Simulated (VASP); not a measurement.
Runs of VASP 6.6.1 on Yb. The structure is that of space group Im-3m (No. 229), or close to it. The cells are those of the table. This isn't the form of Yb at room conditions, which is fcc.

```csv
task,cell,k mesh,cutoff (eV),gap on the mesh (eV),pressure (GPa)
single point,"a = 3.623 Å, angles 109.5°, 1 atom",12 × 12 × 12,520,none,-1.7
single point,"a = 3.483 Å, angles 109.5°, 1 atom",12 × 12 × 12,520,none,0.7
relaxation of cell and atoms,"relaxed from a = 3.771 Å, angles 109.5°, 1 atom",10 × 10 × 10,600,none,0.0
single point,"a = 3.667 Å, angles 109.5°, 1 atom",12 × 12 × 12,520,none,(a)
single point,"a = 3.434 Å, angles 109.5°, 1 atom",12 × 12 × 12,520,none,1.3
single point,"a = 3.531 Å, angles 109.5°, 1 atom",10 × 10 × 10,520,none,-0.3
single point,"a = 3.384 Å, angles 109.5°, 1 atom",12 × 12 × 12,520,none,3.3
single point,"a = 3.578 Å, angles 109.5°, 1 atom",12 × 12 × 12,520,none,-0.6
single point,"a = 3.531 Å, angles 109.5°, 1 atom",12 × 12 × 12,520,none,0.0
single point,"a = 3.531 Å, angles 109.5°, 1 atom",18 × 18 × 18,520,none,(b)
```

Alike in all rows: level r2SCAN; potentials or basis VASP PAW PBE potentials, release 64 (Yb); no spin polarisation; smearing fermi-dirac 0.1 eV.

Estimate the missing entries.

(a) -2.1; (b) 0.3.

Caveats: the PAW data sets were made with another functional, which shifts forces and pressure a little; spin-orbit coupling is left out, which moves the levels of the heavy elements; the cell stands under pressure (at least some runs).

A k mesh can miss the band edges, and the runs leave out spin-orbit coupling on Yb.

A gap of «none» marks levels without a gap at the run's occupations.

Wall times: r2SCAN single point (9 runs), 88 s to 6.5 min each; r2SCAN cell relaxation, 20 min. They ran on one MPI rank of Intel Xeon 6975P-C (Granite Rapids). Launch command: `mpirun -np 1 vasp_std > vasp.out`. Each time covers all that its run computed. The hosts were shared, so the times are rough.
